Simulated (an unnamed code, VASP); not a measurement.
# Two plane-wave programs on Hf3NbO

INCAR

```
PREC = Accurate
ENCUT = 600
EDIFF = 1E-7
ISMEAR = 0
SIGMA = 0.1
LREAL = F
LASPH = T
NELM = 120
ALGO = Normal
ISIF = 3
LWAVE = F
LCHARG = F
GGA = PE
IBRION = 2
NSW = 90
EDIFFG = -0.04
GGA_COMPAT = F
NELMIN = 4
```

File KPOINTS:

```
Automatic mesh
0
Gamma
  6 6 6
```

File POSCAR:

```
Hf3NbO
1.0
    2.3788009300      1.3734013600      4.5994562600
   -2.3788009300      1.3734013600      4.5994562600
    0.0000000000     -2.7468027100      4.5994562600
Hf Nb O
3 1 1
Direct
    0.5000000000      0.5000000000      0.0000000000
    0.0000000000      0.5000000000      0.5000000000
    0.5000000000      0.0000000000      0.5000000000
    0.5000000000      0.5000000000      0.5000000000
    0.0000000000      0.0000000000      0.0000000000
```

Input for the unnamed code:

```yaml
crystal:
  lattice:
    - [2.37880093, 1.37340136, 4.59945626]
    - [-2.37880093, 1.37340136, 4.59945626]
    - [0.0, -2.74680271, 4.59945626]
  atoms:
    - { symbol: Hf, position: [0.5, 0.5, 0.0] }
    - { symbol: Hf, position: [0.0, 0.5, 0.5] }
    - { symbol: Hf, position: [0.5, 0.0, 0.5] }
    - { symbol: Nb, position: [0.5, 0.5, 0.5] }
    - { symbol: O, position: [0.0, 0.0, 0.0] }
basis:
  ecutwfc: 420
kpoints:
  mp_grid: { grid: [6, 6, 6] }
hamiltonian:
  xc: pbe
scf:
  occupations: { method: gaussian, width: 0.1 }
  lower_state_search: "off"
output:
  forces: true
  stress: true
  eigenvalues: true
relax:
  adjacent_minimum: "off"
  f_tol: 0.04
  max_steps: 70
  cell: { stress_tol: 0.4 }
```

Alike in both runs: task relaxation of cell and atoms; functional PBE; k mesh 6 × 6 × 6; occupations gaussian, width 0.1 eV; no spin polarisation.

```csv
,VASP,unnamed code
version,VASP 6.6.1,unnamed code
potentials or method,"VASP PAW PBE potentials, release 64 (Hf_pv, Nb_sv, O)","scalar-relativistic, plane waves, PAW"
plane-wave cutoff (eV),600,420
valence electrons in the cell,49,97
```

The unnamed code gave:

```
gap on the k mesh at the Fermi level, each at its own relaxed structure (eV)  : none
relaxed volume (Å³/atom)                                                      : 24.62
relaxed length of the cell vector where the two differ most in proportion (Å) : 5.600
```

**Question.** Estimate VASP's values.

**Answer.** gap on the k mesh at the Fermi level, each at its own relaxed structure (eV): none; relaxed volume (Å³/atom): 24.42; relaxed length of the cell vector where the two differ most in proportion (Å): 5.595.

A gap of «none» marks a metal or a gap that the smearing closes. VASP's potentials hold 49 valence electrons a cell and the unnamed code's 97, so a difference there can come from the potentials and not from the codes.

Spin-orbit coupling is off throughout. Noted on VASP's run: the volume moved by over 15 %.

Run times:

- unnamed code: 112 s of wall time on 1 thread of an Intel Xeon at 2.7 GHz, started by `dft run input.yaml --threads 1 --pin off --max-ram 2560MiB --backend cpu --events-out ev --progress --plain --runs-dir out`.

Each time is that of a single run on a host shared with other jobs, which can slow it. The unnamed code's time covers its whole relaxation, of 10 steps. The unnamed code was a development build. These times show the scale of the cost.
